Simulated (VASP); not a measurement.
A run of VASP 6.6.1 is set up as follows.

File POSCAR:

```
Ba2SeO
1.0
    4.4010517887      0.0000000000      0.0000000000
    0.0000000000      4.4010517887      0.0000000000
    0.0000000000      0.0000000000      6.2351468618
O Ba Se
1 2 1
Direct
    0.0000000000      0.0000000000      0.0000000000
    0.0000000000      0.0000000000      0.5000000000
    0.5000000000      0.5000000000      0.0000000000
    0.5000000000      0.5000000000      0.5000000000
```

Contents of INCAR.step1:

```
SYSTEM = Ba2SeO
  PREC = Accurate
  ENCUT = 520
  EDIFF = 1E-5
  ISMEAR = 0
  SIGMA = 0.01
  LREAL = .FALSE.
  LASPH = .TRUE.
  NELM = 120
  ALGO = Normal
  ISIF = 2
  LWAVE = .TRUE.
  LCHARG = .FALSE.
  GGA = PE
  NBANDS = 24
  GGA_COMPAT = .FALSE.
```

The input INCAR.step2:

```
SYSTEM = Ba2SeO
  PREC = Accurate
  ENCUT = 520
  EDIFF = 1E-6
  ISMEAR = 0
  SIGMA = 0.01
  LREAL = .FALSE.
  LASPH = .TRUE.
  NELM = 120
  ALGO = Normal
  ISIF = 2
  LWAVE = .FALSE.
  LCHARG = .FALSE.
  GGA = PE
  LHFCALC = .TRUE.
  HFSCREEN = 0.2079
  PRECFOCK = Normal
  ISTART = 1
  NBANDS = 24
  GGA_COMPAT = .FALSE.
```

File KPOINTS:

```
regular mesh
0
G
  4 4 2
  0 0 0
```

Potentials or basis: VASP PAW PBE potentials, release 64 (O, Ba_sv, Se).

Command:

```bash
$ cat potpaw_PBE.64/O/POTCAR potpaw_PBE.64/Ba_sv/POTCAR potpaw_PBE.64/Se/POTCAR > POTCAR
$ cp INCAR.step1 INCAR
$ mpirun -np 1 vasp_std > vasp.out
$ cp INCAR.step2 INCAR
$ mpirun -np 1 vasp_std > vasp.out
```

Problem. Predict the pressure.

Solution. 0.6 GPa.

Problem. What does it give for the band gap on the k mesh?

Solution. 2.46 eV.

Stress tensor (GPa, compression positive):
```
0.28 0.00 0.00
0.00 0.28 0.00
0.00 0.00 1.25
```

Caveat: the k points lie up to 0.50 Å⁻¹ apart; the PAW data sets were made with another functional, which shifts forces and pressure a little; spin-orbit coupling is left out, which moves the levels of the heavy elements. A k mesh can miss the band edges.

The HSE06 single point behind this (4 atoms in its input) took 41 min (wall time) on one MPI rank of Intel Xeon 8259CL. The host was shared with other jobs, which can slow a run.
